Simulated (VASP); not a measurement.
**MgSe: single point with PBE**

MgSe:

```
Mg Se
1.0
     0.05938    2.99862    2.99862
     2.99862    0.05938    2.99862
     2.99862    2.99862    0.05938
Mg Se
1 1
Direct
  0.00000 0.00000 0.00000
  0.25000 0.25000 0.25000
```

```json
{
  "Program": "VASP 6.6.1",
  "Task": "single point",
  "Functional": "PBE",
  "Potentials or basis": "VASP PAW PBE potentials, release 64 (Mg, Se)",
  "Cutoff": "600 eV",
  "k mesh": "5 × 5 × 5",
  "Occupations": "gaussian, width 0.01 eV",
  "Spin": "no spin polarisation",
  "Dipole correction": "no",
  "Further INCAR settings": "ALGO = Normal; EDIFF = 1e-06; NBANDS = 11"
}
```

```yaml
Pressure: 1.4 GPa
Largest_force: 0.186 eV/Å
Band_gap_on_the_k_mesh: 2.62 eV, direct
```

Forces in eV/Å, atoms in the order of the input:
```
Mg   0.107  0.107  0.107
Se  -0.107 -0.107 -0.107
```

Stress tensor (GPa, compression positive):
```
 1.43 -0.85 -0.85
-0.85  1.43 -0.85
-0.85 -0.85  1.43
```

Levels at points of the mesh, in eV from the valence-band top:
```tsv
k point	band 2	band 3	band 4	band 5	band 6	band 7
(0.00, 0.00, 0.00)	-0.10	0.00	0.00	2.62	6.85	7.22
```

Run time: 17 s on 1 thread of AMD EPYC 9R45 (Zen 5) (shared host), peak memory 0.18 GiB.
